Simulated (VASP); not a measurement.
A run of VASP 6.6.1 is set up as follows.

File INCAR:

```
ALGO     = Normal         # electronic algorithm
EDIFF    = 1E-8           # SCF threshold, eV
ENCUT    = 520            # plane-wave cutoff, eV
ISIF     = 2              # what is computed and relaxed
ISMEAR   = -1             # smearing method
LASPH    = T              # aspherical terms in the spheres
LCHARG   = F              # write CHGCAR
LEFG     = T            
LREAL    = F              # projectors in reciprocal space
LWAVE    = F              # write WAVECAR
NBANDS   = 20             # bands
NELM     = 100            # most SCF steps
PREC     = Accurate       # precision mode
SIGMA    = 0.05           # smearing width, eV
```

Contents of KPOINTS:

```
k-points
0
Gamma
  10 10 10
```

POSCAR

```
Y2C
1.0
    1.8124150000      1.0463982881      5.9880000000
   -1.8124150000      1.0463982881      5.9880000000
    0.0000000000     -2.0927965763      5.9880000000
Y C
2 1
Direct
    0.2424542000      0.2424542000      0.3024542000
    0.7420700000      0.7420700000      0.7420700000
    0.0154758000      0.0154758000     -0.0445242000
```

Potentials or basis: VASP PAW LDA potentials, release 64 (Y_sv, C).

Launch:

```console
$ cat potpaw_LDA.64/Y_sv/POTCAR potpaw_LDA.64/C/POTCAR > POTCAR
$ mpirun -np 1 vasp_std > vasp.out
```

Question: Predict the band gap on the k mesh.

Answer: Zero (bands 13 and 14 overlap by 0.36 eV).

Question: Predict the largest force.

Answer: 1.907 eV/Å.

Forces in eV/Å, atoms in the order of the input:
```
Y    0.000  1.602 -0.883
Y    0.000 -0.129 -0.328
C    0.000 -1.473  1.211
```

Caveat: the cell differs from its parent crystal (shortest bond scaled by 0.88); without QUAD_EFG the Cq values of the log hold for a quadrupole moment of 1 mb, not for the nuclei; forces of over 1 eV/Å act on the atoms, so gaps and moduli don't describe the material at rest.

The VASP run behind this (3 atoms in its input) took 8.2 min of wall time on one MPI rank of AMD EPYC 9R45 (Zen 5). The host was shared with other jobs, which can slow a run.
